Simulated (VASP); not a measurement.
# SiGe in VASP: notebook, part 3 of 4

VASP 6.6.1. The steps go on from the part before.

**4. Single point, LDA**

INCAR

```
PREC = Accurate ; ENCUT = 410
EDIFF = 1E-6 ; ISMEAR = 0
SIGMA = 0.1 ; LREAL = F
LASPH = T ; NELM = 120
ALGO = Normal ; ISIF = 2
LWAVE = F ; LCHARG = T
LDIPOL = T ; IDIPOL = 3
DIPOL = 0.5 0.5 0.500 ; LELF = T
LVHAR = T ; LVACPOTAV = T
NBANDS = 16 ; GGA_COMPAT = F
NELMDL = -8
```

KPOINTS

```
Automatic mesh
0
Gamma
  12 12 1
```

POSCAR

```
SiGe
1.0
    3.7310000000      0.0000000000      0.0000000000
   -1.8655000000      3.2311407815      0.0000000000
    0.0000000000      0.0000000000     28.0000000000
Si Ge
1 1
Direct
    0.3333333333      0.6666666667      0.5076607143
    0.6666666667      0.3333333333      0.4923392857
```

Potentials or basis: VASP PAW LDA potentials, release 64 (Si, Ge_d).

The run is started by

```sh
$ cat potpaw_LDA.64/Si/POTCAR potpaw_LDA.64/Ge_d/POTCAR > POTCAR
$ mpirun -np 1 vasp_std > vasp.out
```

OUTCAR:

```text
PREC = Accurate
   ENCUT = 410
   EDIFF = 1E-6
   ISMEAR = 0
   LREAL = F
   LASPH = T
   NELM = 120
   ISIF = 2
   NELMDL = -8

 ion  position               nearest neighbor table
   1  0.333  0.667  0.508-   2 2.20   2 2.20   2 2.20
   2  0.667  0.333  0.492-   1 2.20   1 2.20   1 2.20

  LATTYP: Found a hexagonal cell.
 ALAT       =     3.7310000000
 C/A-ratio  =     7.5046904315

  Lattice vectors:

 A1 = (   3.7310000000,   0.0000000000,   0.0000000000)
 A2 = (  -1.8655000000,   3.2311407815,   0.0000000000)
 A3 = (   0.0000000000,   0.0000000000,  28.0000000000)

Analysis of symmetry for initial positions (statically):
=====================================================================
 Subroutine PRICEL returns:
 Original cell was already a primitive cell.

 Routine SETGRP: Setting up the symmetry group for a
 hexagonal supercell.

 Subroutine GETGRP returns: Found  6 space group operations
 (whereof  6 operations were pure point group operations)
 out of a pool of 24 trial point group operations.

The static configuration has the point symmetry C_3v.

Analysis of symmetry for dynamics (positions and initial velocities):
=====================================================================
 Subroutine PRICEL returns:
 Original cell was already a primitive cell.

 Routine SETGRP: Setting up the symmetry group for a
 hexagonal supercell.

 Subroutine GETGRP returns: Found  6 space group operations
 (whereof  6 operations were pure point group operations)
 out of a pool of 24 trial point group operations.

The dynamic configuration has the point symmetry C_3v.

 Subroutine INISYM returns: Found  6 space group operations
 (whereof  6 operations are pure point group operations),
 and found     1 'primitive' translations

----------------------------------------------------------------------------------------

                                     Primitive cell

  volume of cell :     337.5508

  direct lattice vectors                    reciprocal lattice vectors
     3.731000000  0.000000000  0.000000000     0.268024658  0.154744109  0.000000000
    -1.865500000  3.231140782  0.000000000     0.000000000  0.309488217  0.000000000
     0.000000000  0.000000000 28.000000000     0.000000000  0.000000000  0.035714286

  length of vectors
     3.731000000  3.731000000 28.000000000     0.309488217  0.309488217  0.035714286

  position of ions in fractional coordinates (direct lattice)
     0.333333333  0.666666667  0.507660714
     0.666666667  0.333333333  0.492339286

  ion indices of the primitive-cell ions
   primitive index   ion index
                 1           1
                 2           2

----------------------------------------------------------------------------------------

 KPOINTS: Automatic mesh

Automatic generation of k-mesh.
 Grid dimensions read from file:
 generate k-points for:   12   12    1

 Generating k-lattice:

  Cartesian coordinates                     Fractional coordinates (reciprocal lattice)
     0.022335388  0.012895342  0.000000000     0.083333333  0.000000000  0.000000000
     0.000000000  0.025790685  0.000000000     0.000000000  0.083333333  0.000000000
     0.000000000  0.000000000  0.035714286     0.000000000  0.000000000  1.000000000

  Length of vectors
     0.025790685  0.025790685  0.035714286

  Shift w.r.t. Gamma in fractional coordinates (k-lattice)
     0.000000000  0.000000000  0.000000000

 Subroutine IBZKPT returns following result:
 ===========================================

 Found     19 irreducible k-points:

 Following reciprocal coordinates:
            Coordinates               Weight
  0.000000  0.000000  0.000000      1.000000
  0.083333  0.000000  0.000000      6.000000
  0.166667  0.000000  0.000000      6.000000
  0.250000  0.000000  0.000000      6.000000
  0.333333  0.000000  0.000000      6.000000
  0.416667  0.000000  0.000000      6.000000
[... 11 lines left out ...]
  0.333333  0.250000  0.000000     12.000000
  0.333333  0.333333  0.000000      2.000000
   k-points           NKPTS =     19   k-points in BZ     NKDIM =     19   number of bands    NBANDS=     16
   number of dos      NEDOS =    301   number of ions     NIONS =      2
   total plane-waves  NPLWV = 150528
   dimension x,y,z NGX =    28 NGY =   28 NGZ =  192
   dimension x,y,z NGXF=    56 NGYF=   56 NGZF=  384
   ions per type =               1   1
   NGX,Y,Z   is equivalent  to a cutoff of  12.48, 12.48, 11.40 a.u.
   NGXF,Y,Z  is equivalent  to a cutoff of  24.95, 24.95, 22.80 a.u.
 SYSTEM =  unknown system
   PREC   = accura    normal or accurate (medium, high low for compatibility)
   ISTART =      0    job   : 0-new  1-cont  2-samecut
   ICHARG =      2    charge: 1-file 2-atom 10-const
   ISPIN  =      1    spin polarized calculation?
   LNONCOLLINEAR =      F non collinear calculations
   LSORBIT =      F    spin-orbit coupling
   LASPH  =      T    aspherical Exc in radial PAW
   ENCUT  =  410.0 eV  30.13 Ry    5.49 a.u.   6.16  6.16 46.23*2*pi/ulx,y,z
   NELM   =    120;   NELMIN=  2; NELMDL= -8     # of ELM steps
   EDIFF  = 0.1E-05   stopping-criterion for ELM
   LREAL  =      F    real-space projection
   EDIFFG = 0.1E-04   stopping-criterion for IOM
   NSW    =      0    number of steps for IOM
   IBRION =     -1    ionic relax: 0-MD 1-quasi-New 2-CG
   NFREE  =      0    steps in history (QN), initial steepest desc. (CG)
   ISIF   =      2    stress and relaxation
   ISYM   =      2    0-nonsym 1-usesym 2-fastsym
   POTIM  = 0.5000    time-step for ionic-motion
   TEBEG  =    0.0;   TEEND  =   0.0 temperature during run
   PSTRESS=    0.0 pullay stress
   NELECT =      18.0000    total number of electrons
   NUPDOWN=      -1.0000    fix difference up-down
   EMIN   =  10.00;   EMAX   =-10.00  energy-range for DOS
   EFERMI =   0.00;   METHOD = LEGACY
   ISMEAR =     0;   SIGMA  =   0.10  broadening in eV -4-tet -1-fermi 0-gaus
   EFERMI_NEDOS =   21; number of points for ismear=-14 and -15
   IALGO  =     38    algorithm
   IMIX   =      4    mixing-type and parameters
     AMIX     =   0.40;   BMIX     =  1.00
     AMIX_MAG =   1.60;   BMIX_MAG =  1.00
  volume/ion in A,a.u.               =     168.78      1138.95
  Fermi-wavevector in a.u.,A,eV,Ry     =   0.616197  1.164443  5.166108  0.379698
  Thomas-Fermi vector in A             =   1.673838
   LORBIT       =      0    0 simple, 1 ext, 2 COOP (PROOUT), +10 PAW based schemes
   GGA     = CA    functional components
   LHFCALC =     F    Hartree Fock is set to
   AEXX    =    0.0000 exact exchange contribution
   IVDW    =     0    specifies the selected vdW correction
   LEPSILON=     F    determine dielectric tensor
   LRPA    =     F    only Hartree local field effects (RPA)
 non-spin polarized calculation
 Gauss-broadening in eV      SIGMA  =   0.10
  energy-cutoff  :      410.00
  volume of cell :      337.55
 maximum number of plane-waves:      6398
 NGX is ok and might be reduce to    28
   NGX = 13   NGY = 13   NGZ = 93

 number of electron      17.9999987 magnetization

 dipolmoment           0.000000      0.000000     -0.000832 electrons x Angstroem

 Free energy of the ion-electron system (eV)
  ---------------------------------------------------
  ext. energy  EPLUGINS =         0.00000000
  ---------------------------------------------------
  free energy    TOTEN  =        -9.57764707 eV

  energy without entropy =       -9.57627866  energy(sigma->0) =       -9.57696286

 E-fermi :  -3.4091     XC(G=0):  -1.6950

 val. band max:       -3.4459727296   @ k =   0.3333   0.3333   0.0000
 cond. band min:      -3.3723142473   @ k =   0.3333   0.3333   0.0000
 fundamental gap:      0.0736584822
 Fermi energy:        -3.4091434884

 k-point     1 :       0.0000    0.0000    0.0000
  band No.  band energies     occupation
      1     -28.0440      2.00000
      2     -28.0313      2.00000
      3     -28.0313      2.00000
      4     -27.9913      2.00000
      5     -27.9913      2.00000
      6     -15.6881      2.00000
[... 8 lines left out ...]
     15       1.2435      0.00000
     16       1.6673      0.00000
[... 324 lines left out ...]
 k-point    19 :       0.3333    0.3333    0.0000
  band No.  band energies     occupation
      1     -28.0321      2.00000
      2     -28.0294      2.00000
      3     -28.0230      2.00000
      4     -27.9922      2.00000
      5     -27.9911      2.00000
      6     -12.5053      2.00000
[... 8 lines left out ...]
     15       4.0214      0.00000
     16       4.7414      0.00000

------------------------ aborting loop because EDIFF is reached ----------------------------------------

 vacuum level on the upper side and lower side of the slab       (xc-potential included)        -0.141        -0.133

  FORCE on cell =-STRESS in cart. coord.  units (eV):
  Direction    XX          YY          ZZ          XY          YZ          ZX
  --------------------------------------------------------------------------------------
  -------------------------------------------------------------------------------------
  Total        4.0236378      4.0236378      0.1711253      0.0000000     -0.0000000      0.0000000
  in kB       19.0981061     19.0981061      0.8122424      0.0000000     -0.0000000      0.0000000
  external PRESSURE =      13.0028182 kB  Pullay stress =       0.0000000 kB

 VOLUME and BASIS-vectors are now :
 -----------------------------------------------------------------------------
  energy-cutoff  :      410.00
  volume of cell :      337.55
      direct lattice vectors                 reciprocal lattice vectors
     3.731000000  0.000000000  0.000000000     0.268024658  0.154744109  0.000000000
    -1.865500000  3.231140782  0.000000000     0.000000000  0.309488217  0.000000000
     0.000000000  0.000000000 28.000000000     0.000000000  0.000000000  0.035714286

 POSITION                                       TOTAL-FORCE (eV/Angst)
 -----------------------------------------------------------------------------------
     -0.00000      2.15409     14.21450        -0.000000     -0.000000      0.528307
      1.86550      1.07705     13.78550         0.000000      0.000000     -0.528307
 -----------------------------------------------------------------------------------
    total drift:                               -0.000001      0.000000      0.000307

  FREE ENERGIE OF THE ION-ELECTRON SYSTEM (eV)
  ---------------------------------------------------
  free  energy   TOTEN  =        -9.5776470668 eV

  energy  without entropy=       -9.5762786602  energy(sigma->0) =       -9.57696286

 vacuum level on the upper side and lower side of the slab         1.233         1.245
```

OSZICAR:

```text
N       E                     dE             d eps       ncg     rms          rms(c)
DAV:   1     0.806933436727E+02    0.80693E+02   -0.73644E+03   736   0.765E+02
DAV:   2    -0.198525994791E+01   -0.82679E+02   -0.79470E+02   776   0.183E+02
DAV:   3    -0.968492157444E+01   -0.76997E+01   -0.76779E+01   824   0.706E+01
[... 18 lines left out ...]
DAV:  22    -0.957763240435E+01   -0.56628E-05   -0.10278E-07   624   0.230E-03    0.977E-04
DAV:  23    -0.957764395609E+01   -0.11552E-04   -0.54102E-07   592   0.251E-03    0.937E-04
DAV:  24    -0.957764554918E+01   -0.15931E-05   -0.27269E-08   576   0.135E-03    0.659E-04
DAV:  25    -0.957764678076E+01   -0.12316E-05   -0.22003E-08   536   0.941E-04    0.114E-04
DAV:  26    -0.957764706685E+01   -0.28609E-06   -0.43096E-09   648   0.592E-04
   1 F= -.95776471E+01 E0= -.95769629E+01  d E =-.136841E-02
```

It took 2.6 min on 1 thread of Intel Xeon 8481C, shared host; peak memory 0.33 GiB.

Results:

| Item | Value |
| --- | --- |
| Free energy | -9.5776 eV |
| Largest force | 0.528 eV/Å |
| Band gap on the k mesh | 0.07 eV |
| Ionisation potential of the upper face | 4.68 eV |

Forces in eV/Å, atoms in the order of the input:
```
Si   0.000  0.000  0.528
Ge   0.000  0.000 -0.528
```

Caveat: semilocal functionals underestimate gaps, and a narrow one can read as zero.

**5. Single point, LDA**

This run uses another cell than the first one.

INCAR

```
SYSTEM = SiGe
  PREC = Accurate
  ENCUT = 410
  EDIFF = 1E-6
  ISMEAR = 0
  SIGMA = 0.1
  LREAL = .FALSE.
  LASPH = .TRUE.
  NELM = 120
  ALGO = Normal
  ISIF = 2
  LWAVE = .FALSE.
  LCHARG = .FALSE.
  LDIPOL = .TRUE.
  IDIPOL = 3
  DIPOL = 0.5 0.5 0.500
  GGA = CA
  NBANDS = 16
  GGA_COMPAT = .FALSE.
  NELMDL = -8
```

KPOINTS

```
Automatic mesh
0
G
  12 12 1
  0 0 0
```

POSCAR

```
SiGe
1.0
    3.9310000000      0.0000000000      0.0000000000
   -1.9655000000      3.4043458623      0.0000000000
    0.0000000000      0.0000000000     28.0000000000
Si Ge
1 1
Direct
    0.3333333333      0.6666666667      0.5025535714
    0.6666666667      0.3333333333      0.4974464286
```

Potentials or basis: VASP PAW LDA potentials, release 64 (Si, Ge_d).

The run is started by

```sh
$ cat potpaw_LDA.64/Si/POTCAR potpaw_LDA.64/Ge_d/POTCAR > POTCAR
$ mpirun -np 1 vasp_std > vasp.out
```

OUTCAR:

```text
SYSTEM = SiGe
   PREC = Accurate
   ENCUT = 410
   EDIFF = 1E-6
   ISMEAR = 0
   LREAL = .FALSE.
   LASPH = .TRUE.
   NELM = 120
   ISIF = 2
   GGA = CA
   NELMDL = -8

 ion  position               nearest neighbor table
   1  0.333  0.667  0.503-   2 2.27   2 2.27   2 2.27
   2  0.667  0.333  0.497-   1 2.27   1 2.27   1 2.27

  LATTYP: Found a hexagonal cell.
 ALAT       =     3.9310000000
 C/A-ratio  =     7.1228694989

  Lattice vectors:

 A1 = (   3.9310000000,   0.0000000000,   0.0000000000)
 A2 = (  -1.9655000000,   3.4043458623,   0.0000000000)
 A3 = (   0.0000000000,   0.0000000000,  28.0000000000)

Analysis of symmetry for initial positions (statically):
=====================================================================
 Subroutine PRICEL returns:
 Original cell was already a primitive cell.

 Routine SETGRP: Setting up the symmetry group for a
 hexagonal supercell.

 Subroutine GETGRP returns: Found  6 space group operations
 (whereof  6 operations were pure point group operations)
 out of a pool of 24 trial point group operations.

[... 164 lines left out ...]
 cond. band min:      -3.5203549757   @ k =   0.3333   0.3333   0.0000
 fundamental gap:      0.0381956123
 Fermi energy:        -3.5394528089

 k-point     1 :       0.0000    0.0000    0.0000
  band No.  band energies     occupation
      1     -28.5429      2.00000
      2     -28.5429      2.00000
      3     -28.5420      2.00000
      4     -28.5035      2.00000
      5     -28.5035      2.00000
      6     -15.5023      2.00000
[... 338 lines left out ...]
      3     -28.5329      2.00000
      4     -28.5060      2.00000
      5     -28.5056      2.00000
      6     -12.7551      2.00000
[... 8 lines left out ...]
     15       3.7374      0.00000
     16       3.8510      0.00000

------------------------ aborting loop because EDIFF is reached ----------------------------------------

 vacuum level on the upper side and lower side of the slab       (xc-potential included)        -0.001        -0.015

  FORCE on cell =-STRESS in cart. coord.  units (eV):
  Direction    XX          YY          ZZ          XY          YZ          ZX
  --------------------------------------------------------------------------------------
  -------------------------------------------------------------------------------------
  Total       -0.4706661     -0.4706661     -0.0311034      0.0000000      0.0000000      0.0000000
  in kB       -2.0124669     -2.0124669     -0.1329916      0.0000000      0.0000000      0.0000000
  external PRESSURE =      -1.3859751 kB  Pullay stress =       0.0000000 kB

 VOLUME and BASIS-vectors are now :
 -----------------------------------------------------------------------------
  energy-cutoff  :      410.00
  volume of cell :      374.71
      direct lattice vectors                 reciprocal lattice vectors
     3.931000000  0.000000000  0.000000000     0.254388196  0.146871094  0.000000000
    -1.965500000  3.404345862  0.000000000     0.000000000  0.293742187  0.000000000
     0.000000000  0.000000000 28.000000000     0.000000000  0.000000000  0.035714286

 POSITION                                       TOTAL-FORCE (eV/Angst)
 -----------------------------------------------------------------------------------
     -0.00000      2.26956     14.07150         0.000000      0.000000      0.172974
      1.96550      1.13478     13.92850        -0.000000      0.000000     -0.172974
 -----------------------------------------------------------------------------------
    total drift:                               -0.000001     -0.000000      0.000134

  FREE ENERGIE OF THE ION-ELECTRON SYSTEM (eV)
  ---------------------------------------------------
  free  energy   TOTEN  =        -9.6715755371 eV

  energy  without entropy=       -9.6700644707  energy(sigma->0) =       -9.67082000

 vacuum level on the upper side and lower side of the slab         1.163         1.150
```

It took 2.1 min on 1 thread of Intel Xeon (Emerald Rapids), shared host; peak memory 0.33 GiB.

Results:

```yaml
Free_energy: -9.6716 eV
Largest_force: 0.173 eV/Å
Band_gap_on_the_k_mesh: 0.04 eV
```

Forces on the atoms (eV/Å):
```
Si   0.000  0.000  0.173
Ge   0.000  0.000 -0.173
```

Caveat: semilocal functionals underestimate gaps, and a narrow one can read as zero.

[end of part 3 of 4]

The gap in the log of VASP goes by the Fermi energy; the results here count the filled bands.